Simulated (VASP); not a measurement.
Set up this calculation in VASP 6.6.1, as the native input.

| Property | Result |
| --- | --- |
| Task | relaxation of cell and atoms |
| Functional | PBE |
| Potentials or basis | VASP PAW PBE potentials, release 64 (Ta_pv, S) |
| Cutoff | 600 eV |
| k mesh | 6 × 6 × 4 |
| Occupations | gaussian, width 0.1 eV |
| Spin | no spin polarisation |
| Dipole correction | no |
| Further INCAR settings | ALGO = Normal; EDIFF = 1e-06; IBRION = 2; EDIFFG = -0.04; NSW = 90; ISIF = 3 |

The structure of Ta2S lies in POSCAR:

```
Ta2S
1.0
    3.0373784600      0.0000000000      0.0000000000
    0.0000000000      3.0373784600      0.0000000000
    0.0000000000      0.0000000000      6.4513241700
Ta S
2 1
Direct
    0.5000000000      0.5000000000      0.2581989100
    0.5000000000      0.5000000000      0.7418010900
    0.5000000000      0.5000000000      0.5000000000
```

These files were run (other wordings do the same):

INCAR

```
PREC     = Accurate       # precision mode
ENCUT    = 600            # plane-wave cutoff, eV
EDIFF    = 1E-6           # SCF threshold, eV
ISMEAR   = 0              # smearing method
SIGMA    = 0.1            # smearing width, eV
LREAL    = False          # projectors in reciprocal space
LASPH    = True           # aspherical terms in the spheres
NELM     = 80             # most SCF steps
ALGO     = Normal         # electronic algorithm
ISIF     = 3              # what is computed and relaxed
LWAVE    = False          # write WAVECAR
LCHARG   = False          # write CHGCAR
GGA      = PE             # functional
IBRION   = 2              # ionic algorithm
NSW      = 90             # ionic steps
EDIFFG   = -0.04          # ionic threshold
```

KPOINTS

```
Automatic mesh
0
Gamma
  6 6 4
```

Potentials or basis: VASP PAW PBE potentials, release 64 (Ta_pv, S).

Command:

```bash
$ cat potpaw_PBE.64/Ta_pv/POTCAR potpaw_PBE.64/S/POTCAR > POTCAR
$ mpirun -np 1 vasp_std > vasp.out
```

It gave:

- Relaxed volume: 19.67 Å³/atom
- Relaxed cell: a = 2.788 Å, b = 2.788 Å, c = 7.591 Å, α = 90.00°, β = 90.00°, γ = 90.00°
- Space group after relaxing (to 0.05 Å): P4/mmm (No. 123)
- Energy gained by relaxing: 8934.0 meV/atom
- Ionic steps: 58
- Pressure after relaxing: 0.0 GPa
- Largest force after relaxing: 0.005 eV/Å
- Band gap on the k mesh: zero (band 14 reaches 6.37 eV, above the bottom of band 15 at 4.81 eV)

Caveat: spin-orbit coupling is left out, which moves the levels of the heavy elements.

It took 12 min on 1 thread of Intel(R) Xeon(R) 6975P-C (Granite Rapids) (shared host), peak memory 0.21 GiB.
